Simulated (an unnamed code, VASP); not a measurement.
**One calculation of Al2GaN3, two programs**

```
Al Ga N
1.0
     5.62834   -1.53652    0.00089
     5.62834    1.53652    0.00089
    -1.85829    0.00000    7.03184
Al Ga N
4 2 6
Direct
  0.94431 0.94431 0.38917
  0.88902 0.88902 0.77645
  0.22340 0.22340 0.44447
  0.55395 0.55395 0.11312
  0.27695 0.27695 0.05776
  0.60951 0.60951 0.72183
  0.14741 0.14741 0.18510
  0.48158 0.48158 0.85267
  0.81843 0.81843 0.51496
  0.76445 0.76445 0.90160
  0.09546 0.09546 0.56458
  0.43090 0.43090 0.24309
```

Change from the starting cell: equal strain along all axes, cell held, atoms relaxed: -2.0 %.

Alike in both runs: functional PBEsol; k mesh 8 × 8 × 4; occupations gaussian, width 0.02 eV; no spin polarisation.

The unnamed code relaxed the structure, and its values are those at the end. VASP's run is a single point on that final structure, the one shown.

|  | VASP | unnamed code |
| --- | --- | --- |
| version | VASP 6.6.1 | unnamed code |
| potentials or method | VASP PAW PBE potentials, release 64 (Al, Ga_d, N) | scalar-relativistic, plane waves, PAW |
| plane-wave cutoff (eV) | 520 | 420 |
| valence electrons in the cell | 68 | 68 |

VASP gave:

| Item | Value |
| --- | --- |
| gap on the k mesh at the Fermi level (eV) | 3.74 |
| least direct gap on the mesh (eV) | 3.74 |
| pressure (GPa) | 13.5 |
| rms of the force components (eV/Å) | 0.008 |

**Question.** What did the unnamed code give for the same quantities?

**Answer.** gap on the k mesh at the Fermi level (eV): 3.72; least direct gap on the mesh (eV): 3.72; pressure (GPa): 13.5; rms of the force components (eV/Å): 0.002.

VASP's potentials were made for PBE, not for PBEsol. With one functional, cell and mesh, what is left measures potentials, basis and numerics. The unnamed code's warnings: stress scf threshold loose.

Cost of the runs:

- unnamed code: 99 s of wall time on 2 threads of an AMD EPYC 7R43 (Zen 3), started by `dft run input.yaml --threads 2 --pin off --max-ram 5120MiB --backend cpu --events-out ev --progress --plain --runs-dir out`.

Each run was timed once on a shared host, so it is rough. The unnamed code's time covers its whole relaxation, of 3 steps. The unnamed code was a development build.
